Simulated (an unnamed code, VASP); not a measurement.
# One calculation of NbTe, two programs

```
Nb Te
1.0
     3.70147    0.00000    0.00000
     0.00000    3.70147    0.00000
     0.00000    0.00000    3.70147
Nb Te
1 1
Cartesian
  1.8507 1.8507 1.8507
  0.0000 0.0000 0.0000
```

Alike in both runs: task relaxation of cell and atoms; functional PBE; k mesh 6 × 6 × 6; occupations gaussian, width 0.1 eV; no spin polarisation.

|  | VASP | unnamed code |
| --- | --- | --- |
| version | VASP 6.6.1 | unnamed code |
| potentials or method | VASP PAW PBE potentials, release 64 (Nb_sv, Te), cutoff 600 eV | scalar-relativistic, plane waves, PAW |
| valence electrons in the cell | 19 | 29 |

The unnamed code gave:

- gap on the k mesh at the Fermi level, each at its own relaxed structure (eV): none
- relaxed volume (Å³/atom): 20.19
- relaxed cell length with the largest relative difference (Å): 3.431

Estimate VASP's values.

gap on the k mesh at the Fermi level, each at its own relaxed structure (eV): none; relaxed volume (Å³/atom): 20.15; relaxed cell length with the largest relative difference (Å): 3.428.

A gap of «none» marks a metal or a gap that the smearing closes. VASP's potentials hold 19 valence electrons a cell and the unnamed code's 29, so a difference there can come from the potentials and not from the codes.

Neither program's run includes spin-orbit coupling. Noted on VASP's run: the volume moved by over 15 %.

Run times:

- unnamed code: 6.1 s of wall time on 1 thread of an Arm Neoverse V2, started by `dft run input.yaml --threads 1 --pin off --max-ram 2048MiB --backend cpu --events-out ev --progress --plain --runs-dir out`.

Each time is that of a single run on a host shared with other jobs, which can slow it. The unnamed code's time covers its whole relaxation, of 5 steps. The unnamed code was a development build. These times show the scale of the cost.
